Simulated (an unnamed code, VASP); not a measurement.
Two plane-wave programs on GaP

Contents of INCAR:

```
SYSTEM = GaP
  ALGO = Normal
  EDIFF = 1E-6
  ENCUT = 500
  GGA = PE
  GGA_COMPAT = .FALSE.
  ISIF = 2
  ISMEAR = 0
  LASPH = .TRUE.
  LCHARG = .FALSE.
  LREAL = .FALSE.
  LWAVE = .FALSE.
  NBANDS = 16
  NELM = 120
  PREC = Accurate
  SIGMA = 0.02
```

File KPOINTS:

```
k-points
0
G
  12 12 12
  0 0 0
```

Contents of POSCAR:

```
GaP
1.0
    0.0000000000      2.6968572326      2.6968572326
    2.6968572326      0.0000000000      2.6968572326
    2.6968572326      2.6968572326      0.0000000000
Ga P
1 1
Direct
    0.0000000000      0.0000000000      0.0000000000
    0.2500000000      0.2500000000      0.2500000000
```

Input for the unnamed code:

```yaml
crystal:
  lattice:
    - [0.0, 2.6968572326, 2.6968572326]
    - [2.6968572326, 0.0, 2.6968572326]
    - [2.6968572326, 2.6968572326, 0.0]
  atoms:
    - { symbol: Ga, position: [0.0, 0.0, 0.0] }
    - { symbol: P, position: [0.25, 0.25, 0.25] }
basis:
  ecutwfc: 420
kpoints:
  mp_grid: { grid: [12, 12, 12] }
hamiltonian:
  xc: pbe
scf:
  occupations: { method: gaussian, width: 0.02 }
output:
  forces: true
  stress: true
  eigenvalues: true
```

Alike in both runs: task single point; functional PBE; k mesh 12 × 12 × 12; occupations gaussian, width 0.02 eV; no spin polarisation.

|  | VASP | unnamed code |
| --- | --- | --- |
| version | VASP 6.6.1 | unnamed code |
| potentials or method | VASP PAW PBE potentials, release 64 (Ga_d, P) | scalar-relativistic, plane waves, PAW |
| plane-wave cutoff (eV) | 500 | 420 |
| valence electrons in the cell | 18 | 18 |

|  | VASP | unnamed code | unnamed code less VASP |
| --- | --- | --- | --- |
| gap on the k mesh at the Fermi level (eV) | 1.54 | 1.54 | 0.000 |
| least direct gap on the mesh (eV) | 2.09 | 2.09 | +0.001 |
| pressure (GPa) | 5.4 | 5.5 | +0.11 |

Time and hardware:

- unnamed code: 3.7 s of wall time on 1 thread of an Intel Xeon at 2.3 GHz, started by `dft run input.yaml --threads 1 --pin off --max-ram 3072MiB --backend cpu --events-out ev --progress --plain --runs-dir out`.

Each time is that of a single run on a host shared with other jobs, which can slow it. A run may also have computed things that aren't shown. The unnamed code was a development build.
